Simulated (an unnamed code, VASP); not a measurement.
# One calculation of Fe, two programs

```
Fe
1.0
     0.00000    1.70303    1.70303
     1.70303    0.00000    1.70303
     1.70303    1.70303    0.00000
Fe
1
Direct
  0.00000 0.00000 0.00000
```

Alike in both runs: functional PBEsol; k mesh 20 × 20 × 20; occupations gaussian, width 0.1 eV; collinear spin.

The unnamed code relaxed the structure, and its values are those at the end. VASP's run is a single point on that final structure, the one shown.

|  | VASP | unnamed code |
| --- | --- | --- |
| version | VASP 6.6.1 | unnamed code |
| potentials or method | VASP PAW PBE potentials, release 64 (Fe) | scalar-relativistic, plane waves, PAW |
| plane-wave cutoff (eV) | 520 | 420 |
| valence electrons in the cell | 8 | 16 |

|  | VASP | unnamed code | unnamed code less VASP |
| --- | --- | --- | --- |
| gap on the k mesh at the Fermi level (eV) | none | none | - |
| pressure (GPa) | -0.3 | 0.0 | +0.34 |
| net moment per atom (μB) | 0.23 | 0.20 | -0.028 |
| size of the moment on the site where the two differ most (μB) | 0.23 | 0.20 | -0.024 |

VASP's potentials were made for PBE, not for PBEsol. Site moments also hang on the region over which each program counts them. A gap of «none» marks a metal or a gap that the smearing closes. VASP's potentials hold 8 valence electrons a cell and the unnamed code's 16, so a difference there can come from the potentials and not from the codes.

Cost of the runs:

- unnamed code: 23 s of wall time on 1 thread of a virtual AMD Turin (Zen 5), started by `dft run input.yaml --threads 1 --pin off --max-ram 2560MiB --backend cpu --events-out ev --progress --plain --runs-dir out`.

Each time is that of a single run on a host shared with other jobs, which can slow it. The unnamed code's time covers its whole relaxation, of 2 steps. The unnamed code was a development build.
